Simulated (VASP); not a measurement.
# ZnSiP2 (I-42d) in VASP: a series of runs

The runs below take ZnSiP2 through single point, with PBEsol, LDA.

All numbers are computed with VASP 6.6.1; they aren't measurements. Logs are shortened: lines on timing, memory, paths and dates and some standing lists are left out, and cuts for length are marked.

## 1. The cell of the first run

It takes space group I-42d (No. 122, tetragonal). The conventional cell has a = 5.373 Å, b = 5.373 Å, c = 10.460 Å, α = 90.00°, β = 90.00°, γ = 90.00°. Within 3.1 Å of Zn (site symmetry -4) lie 4 P at 2.36 Å. P (site symmetry 2) has 2 Si at 2.25 Å and 2 Zn at 2.36 Å within 3.0 Å. Within 3.0 Å of Si (site symmetry -4) lie 4 P at 2.25 Å.

## 2. Single point, PBEsol

File INCAR:

```
SYSTEM = ZnSiP2
PREC = Accurate
ENCUT = 500
EDIFF = 1E-6
ISMEAR = -1
SIGMA = 0.05
LREAL = .FALSE.
LASPH = .TRUE.
NELM = 120
ALGO = Normal
ISIF = 2
LWAVE = .FALSE.
LCHARG = .FALSE.
GGA = PS
NBANDS = 36
GGA_COMPAT = .FALSE.
```

File KPOINTS:

```
Automatic mesh
0
G
  7 7 7
  0 0 0
```

File POSCAR:

```
ZnSiP2
1.0
   -2.6867032364      2.6867032364      5.2300306318
    2.6867032364     -2.6867032364      5.2300306318
    2.6867032364      2.6867032364     -5.2300306318
Zn P Si
2 4 2
Direct
    0.7500000000      0.2500000000      0.5000000000
    0.0000000000      0.0000000000      0.0000000000
    0.1423012000      0.6250000000      0.0173012000
    0.6076988000      0.1250000000      0.9826988000
    0.8750000000      0.8576988000      0.4826988000
    0.3750000000      0.3923012000      0.5173012000
    0.2500000000      0.7500000000      0.5000000000
    0.5000000000      0.5000000000      0.0000000000
```

Potentials or basis: VASP PAW PBE potentials, release 64 (Zn, P, Si).

On the command line:

```sh
> cat potpaw_PBE.64/Zn/POTCAR potpaw_PBE.64/P/POTCAR potpaw_PBE.64/Si/POTCAR > POTCAR
> mpirun -np 1 vasp_std > vasp.out
```

OUTCAR:

```text
SYSTEM = ZnSiP2
   PREC = Accurate
   ENCUT = 500
   EDIFF = 1E-6
   ISMEAR = -1
   LREAL = .FALSE.
   LASPH = .TRUE.
   NELM = 120
   ISIF = 2
   GGA = PS

 ion  position               nearest neighbor table
   1  0.750  0.250  0.500-   3 2.36   5 2.36   4 2.36   6 2.36
   2  0.000  0.000  0.000-   6 2.36   4 2.36   5 2.36   3 2.36
   3  0.142  0.625  0.017-   7 2.25   8 2.25   1 2.36   2 2.36
   4  0.608  0.125  0.983-   7 2.25   8 2.25   1 2.36   2 2.36
   5  0.875  0.858  0.483-   7 2.25   8 2.25   2 2.36   1 2.36
   6  0.375  0.392  0.517-   7 2.25   8 2.25   2 2.36   1 2.36
   7  0.250  0.750  0.500-   3 2.25   4 2.25   5 2.25   6 2.25
   8  0.500  0.500  0.000-   3 2.25   4 2.25   5 2.25   6 2.25

  LATTYP: Found a body centered tetragonal cell.
 ALAT       =     5.3734064728
 C/A-ratio  =     1.9466350287

  Lattice vectors:

 A1 = (  -2.6867032364,   2.6867032364,   5.2300306318)
 A2 = (   2.6867032364,  -2.6867032364,   5.2300306318)
 A3 = (   2.6867032364,   2.6867032364,  -5.2300306318)

Analysis of symmetry for initial positions (statically):
=====================================================================
 Subroutine PRICEL returns:
 Original cell was already a primitive cell.

 Routine SETGRP: Setting up the symmetry group for a
 body centered tetragonal supercell.

 Subroutine GETGRP returns: Found  8 space group operations
 (whereof  4 operations were pure point group operations)
 out of a pool of 16 trial point group operations.

The static configuration has the point symmetry S_4 .
 The point group associated with its full space group is D_2d.

Analysis of symmetry for dynamics (positions and initial velocities):
=====================================================================
 Subroutine PRICEL returns:
 Original cell was already a primitive cell.

 Routine SETGRP: Setting up the symmetry group for a
 body centered tetragonal supercell.

 Subroutine GETGRP returns: Found  8 space group operations
 (whereof  4 operations were pure point group operations)
 out of a pool of 16 trial point group operations.

The dynamic configuration has the point symmetry S_4 .
 The point group associated with its full space group is D_2d.

 Subroutine INISYM returns: Found  8 space group operations
 (whereof  4 operations are pure point group operations),
 and found     1 'primitive' translations

----------------------------------------------------------------------------------------

                                     Primitive cell

  volume of cell :     151.0093

  direct lattice vectors                    reciprocal lattice vectors
    -2.686703236  2.686703236  5.230030632     0.000000000  0.186101685  0.095601735
     2.686703236 -2.686703236  5.230030632     0.186101685  0.000000000  0.095601735
     2.686703236  2.686703236 -5.230030632     0.186101685  0.186101685  0.000000000

  length of vectors
     6.464516144  6.464516144  6.464516144     0.209221244  0.209221244  0.263187527

  position of ions in fractional coordinates (direct lattice)
     0.750000000  0.250000000  0.500000000
     0.000000000  0.000000000  0.000000000
     0.142301200  0.625000000  0.017301200
     0.607698800  0.125000000  0.982698800
     0.875000000  0.857698800  0.482698800
     0.375000000  0.392301200  0.517301200
     0.250000000  0.750000000  0.500000000
     0.500000000  0.500000000  0.000000000

  ion indices of the primitive-cell ions
   primitive index   ion index
                 1           1
                 2           2
                 3           3
                 4           4
                 5           5
                 6           6
                 7           7
                 8           8

----------------------------------------------------------------------------------------

 KPOINTS: Automatic mesh

Automatic generation of k-mesh.
 Grid dimensions read from file:
 generate k-points for:    7    7    7

 Generating k-lattice:

  Cartesian coordinates                     Fractional coordinates (reciprocal lattice)
     0.000000000  0.026585955  0.013657391     0.142857143  0.000000000  0.000000000
     0.026585955  0.000000000  0.013657391     0.000000000  0.142857143  0.000000000
     0.026585955  0.026585955  0.000000000     0.000000000  0.000000000  0.142857143

  Length of vectors
     0.029888749  0.029888749  0.037598218

  Shift w.r.t. Gamma in fractional coordinates (k-lattice)
     0.000000000  0.000000000  0.000000000

 Subroutine IBZKPT returns following result:
 ===========================================

 Found     40 irreducible k-points:

 Following reciprocal coordinates:
            Coordinates               Weight
  0.000000  0.000000  0.000000      1.000000
  0.142857  0.000000 -0.000000      8.000000
  0.285714  0.000000  0.000000      8.000000
  0.428571  0.000000  0.000000      8.000000
  0.142857  0.142857 -0.000000      8.000000
  0.285714  0.142857 -0.000000     16.000000
[... 16 lines left out ...]
 -0.142857  0.285714  0.142857      8.000000
 -0.428571  0.428571  0.142857      8.000000
 [... further k-points ...]
   k-points           NKPTS =     40   k-points in BZ     NKDIM =     40   number of bands    NBANDS=     36
   number of dos      NEDOS =    301   number of ions     NIONS =      8
   total plane-waves  NPLWV = 110592
   dimension x,y,z NGX =    48 NGY =   48 NGZ =   48
   dimension x,y,z NGXF=    96 NGYF=   96 NGZF=   96
   ions per type =               2   4   2
   NGX,Y,Z   is equivalent  to a cutoff of  12.34, 12.34, 12.34 a.u.
   NGXF,Y,Z  is equivalent  to a cutoff of  24.69, 24.69, 24.69 a.u.
 SYSTEM =  ZnSiP2
   PREC   = accura    normal or accurate (medium, high low for compatibility)
   ISTART =      0    job   : 0-new  1-cont  2-samecut
   ICHARG =      2    charge: 1-file 2-atom 10-const
   ISPIN  =      1    spin polarized calculation?
   LNONCOLLINEAR =      F non collinear calculations
   LSORBIT =      F    spin-orbit coupling
   LASPH  =      T    aspherical Exc in radial PAW
   ENCUT  =  500.0 eV  36.75 Ry    6.06 a.u.  11.79 11.79 11.79*2*pi/ulx,y,z
   NELM   =    120;   NELMIN=  2; NELMDL= -5     # of ELM steps
   EDIFF  = 0.1E-05   stopping-criterion for ELM
   LREAL  =      F    real-space projection
   EDIFFG = 0.1E-04   stopping-criterion for IOM
   NSW    =      0    number of steps for IOM
   IBRION =     -1    ionic relax: 0-MD 1-quasi-New 2-CG
   NFREE  =      0    steps in history (QN), initial steepest desc. (CG)
   ISIF   =      2    stress and relaxation
   ISYM   =      2    0-nonsym 1-usesym 2-fastsym
   POTIM  = 0.5000    time-step for ionic-motion
   TEBEG  =    0.0;   TEEND  =   0.0 temperature during run
   PSTRESS=    0.0 pullay stress
   NELECT =      52.0000    total number of electrons
   NUPDOWN=      -1.0000    fix difference up-down
   EMIN   =  10.00;   EMAX   =-10.00  energy-range for DOS
   EFERMI =   0.00;   METHOD = LEGACY
   ISMEAR =    -1;   SIGMA  =   0.05  broadening in eV -4-tet -1-fermi 0-gaus
   EFERMI_NEDOS =   21; number of points for ismear=-14 and -15
   IALGO  =     38    algorithm
   IMIX   =      4    mixing-type and parameters
     AMIX     =   0.40;   BMIX     =  1.00
     AMIX_MAG =   1.60;   BMIX_MAG =  1.00
  volume/ion in A,a.u.               =      18.88       127.38
  Fermi-wavevector in a.u.,A,eV,Ry     =   1.147470  2.168404 17.914625  1.316688
  Thomas-Fermi vector in A             =   2.284150
   LORBIT       =      0    0 simple, 1 ext, 2 COOP (PROOUT), +10 PAW based schemes
   GGA     = PS    functional components
   LHFCALC =     F    Hartree Fock is set to
   AEXX    =    0.0000 exact exchange contribution
   IVDW    =     0    specifies the selected vdW correction
   LEPSILON=     F    determine dielectric tensor
   LRPA    =     F    only Hartree local field effects (RPA)
 non-spin polarized calculation
  energy-cutoff  :      500.00
  volume of cell :      151.01
 maximum number of plane-waves:      3851
   NGX = 23   NGY = 23   NGZ = 23

 number of electron      52.0000018 magnetization

 Free energy of the ion-electron system (eV)
  ---------------------------------------------------
  ext. energy  EPLUGINS =         0.00000000
  ---------------------------------------------------
  free energy    TOTEN  =       -40.23114792 eV

  energy without entropy =      -40.23114782  energy(sigma->0) =      -40.23114787

 E-fermi :   5.1662     XC(G=0):  -9.9812

 val. band max:        4.5734916498   @ k =   0.0000   0.0000   0.0000
 cond. band min:       5.7684828632   @ k =   0.0000   0.0000   0.0000
 fundamental gap:      1.1949912134
 Fermi energy:         5.1662253004

 k-point     1 :       0.0000    0.0000    0.0000
  band No.  band energies     occupation
      1      -8.4983      2.00000
      2      -5.5340      2.00000
      3      -5.5245      2.00000
      4      -5.5245      2.00000
      5      -4.0273      2.00000
      6      -2.2667      2.00000
[... 28 lines left out ...]
     35       9.7401      0.00000
     36      10.1849      0.00000

 k-point     2 :       0.1429    0.0000   -0.0000
  band No.  band energies     occupation
      1      -8.4049      2.00000
      2      -5.7656      2.00000
      3      -5.6039      2.00000
      4      -5.5639      2.00000
      5      -3.8096      2.00000
      6      -2.3121      2.00000
[... 28 lines left out ...]
     35       9.6589      0.00000
     36      10.2869      0.00000

 k-point     3 :       0.2857    0.0000    0.0000
  band No.  band energies     occupation
      1      -8.1394      2.00000
      2      -6.2735      2.00000
      3      -5.7477      2.00000
      4      -5.6583      2.00000
      5      -3.4302      2.00000
      6      -2.4837      2.00000
[... 28 lines left out ...]
     35       9.6754      0.00000
     36      10.4246      0.00000
[... 742 lines left out ...]
 k-point    23 :      -0.1429    0.2857    0.1429
  band No.  band energies     occupation
      1      -7.8874      2.00000
      2      -6.5708      2.00000
      3      -6.0672      2.00000
      4      -5.5432      2.00000
      5      -3.2321      2.00000
      6      -2.5561      2.00000
[... 28 lines left out ...]
     35      10.3772      0.00000
     36      10.6029      0.00000

 k-point    24 :      -0.4286    0.4286    0.1429
  band No.  band energies     occupation
      1      -7.3554      2.00000
      2      -6.9443      2.00000
      3      -6.1629      2.00000
      4      -5.8828      2.00000
      5      -2.8343      2.00000
      6      -2.6655      2.00000
[... 28 lines left out ...]
     35       9.6637      0.00000
     36       9.9638      0.00000

 [... further k-points ...]
[... 5 lines left out ...]
  --------------------------------------------------------------------------------------
  -------------------------------------------------------------------------------------
  Total       -0.5386083     -0.5386083     -0.4987577      0.0000000      0.0000000      0.0000000
  in kB       -5.7145234     -5.7145234     -5.2917162      0.0000000      0.0000000      0.0000000
  external PRESSURE =      -5.5735877 kB  Pullay stress =       0.0000000 kB

 VOLUME and BASIS-vectors are now :
 -----------------------------------------------------------------------------
  energy-cutoff  :      500.00
  volume of cell :      151.01
      direct lattice vectors                 reciprocal lattice vectors
    -2.686703236  2.686703236  5.230030632     0.000000000  0.186101685  0.095601735
     2.686703236 -2.686703236  5.230030632     0.186101685  0.000000000  0.095601735
     2.686703236  2.686703236 -5.230030632     0.186101685  0.186101685  0.000000000

 POSITION                                       TOTAL-FORCE (eV/Angst)
 -----------------------------------------------------------------------------------
     -0.00000      2.68670      2.61502         0.000000      0.000000      0.000000
      0.00000      0.00000      0.00000        -0.000000      0.000000      0.000000
      1.34335     -1.25039      3.92252        -0.000000     -0.144976      0.000000
      1.34335      3.93709     -1.30751         0.000000      0.144976     -0.000000
      1.25039      1.34335      6.53754         0.144976      0.000000     -0.000000
      1.43632      1.34335      1.30751        -0.144976      0.000000      0.000000
      2.68670     -0.00000      2.61502        -0.000000      0.000000     -0.000000
      0.00000      0.00000      5.23003         0.000000      0.000000      0.000000
 -----------------------------------------------------------------------------------
    total drift:                               -0.000001     -0.000001     -0.000003

  FREE ENERGIE OF THE ION-ELECTRON SYSTEM (eV)
  ---------------------------------------------------
  free  energy   TOTEN  =       -40.2311479233 eV

  energy  without entropy=      -40.2311478167  energy(sigma->0) =      -40.23114787
```

Run time: 97 s. Hardware: 1 thread of Intel Xeon 6975P-C (Granite Rapids), shared host; peak memory 0.42 GiB.

What came out:

```yaml
Free_energy: -40.2311 eV
Pressure: -0.6 GPa
Largest_force: 0.145 eV/Å
Band_gap_on_the_k_mesh: 1.20 eV
```

Forces in eV/Å, atoms in the order of the input:
```
Zn   0.000  0.000  0.000
Zn   0.000  0.000  0.000
P    0.000 -0.145  0.000
P    0.000  0.145  0.000
P    0.145  0.000  0.000
P   -0.145  0.000  0.000
Si   0.000  0.000  0.000
Si   0.000  0.000  0.000
```

Caveat: the PAW data sets were made with another functional, which shifts forces and pressure a little. A k mesh can miss the band edges.

## 3. Single point, LDA

File INCAR:

```
SYSTEM = ZnSiP2
  PREC = Accurate
  ENCUT = 500
  EDIFF = 1E-6
  ISMEAR = -1
  SIGMA = 0.05
  LREAL = .False.
  LASPH = .True.
  NELM = 120
  ALGO = Normal
  ISIF = 2
  LWAVE = .False.
  LCHARG = .False.
  GGA = CA
  NBANDS = 36
  GGA_COMPAT = .False.
```

File KPOINTS:

```
regular mesh
0
Gamma
  7 7 7
  0 0 0
```

POSCAR is that of step 2.

Potentials or basis: VASP PAW LDA potentials, release 64 (Zn, P, Si).

On the command line:

```sh
> cat potpaw_LDA.64/Zn/POTCAR potpaw_LDA.64/P/POTCAR potpaw_LDA.64/Si/POTCAR > POTCAR
> mpirun -np 1 vasp_std > vasp.out
```

Wall time 1.8 min (1 thread of Intel Xeon 6975P-C (Granite Rapids), shared host); peak memory 0.36 GiB.

The run converged. Its results:

| Item | Value |
| --- | --- |
| Free energy | -42.3405 eV |
| Pressure | -2.7 GPa |
| Largest force | 0.190 eV/Å |
| Band gap on the k mesh | 1.19 eV |

Forces on the atoms (eV/Å):
```
Zn   0.000  0.000  0.000
Zn   0.000  0.000  0.000
P    0.000 -0.190  0.000
P    0.000  0.190  0.000
P    0.190  0.000  0.000
P   -0.190  0.000  0.000
Si   0.000  0.000  0.000
Si   0.000  0.000  0.000
```

Stress tensor (GPa, compression positive):
```
-2.77  0.00  0.00
 0.00 -2.77  0.00
 0.00  0.00 -2.59
```

Levels at points of the mesh, in eV from the valence-band top:
| k point | band 23 | band 24 | band 25 | band 26 | band 27 | band 28 | band 29 | band 30 |
| --- | --- | --- | --- | --- | --- | --- | --- | --- |
| (0.00, 0.00, 0.00) | -2.36 | -0.13 | -0.13 | 0.00 | 1.19 | 1.78 | 2.50 | 3.26 |
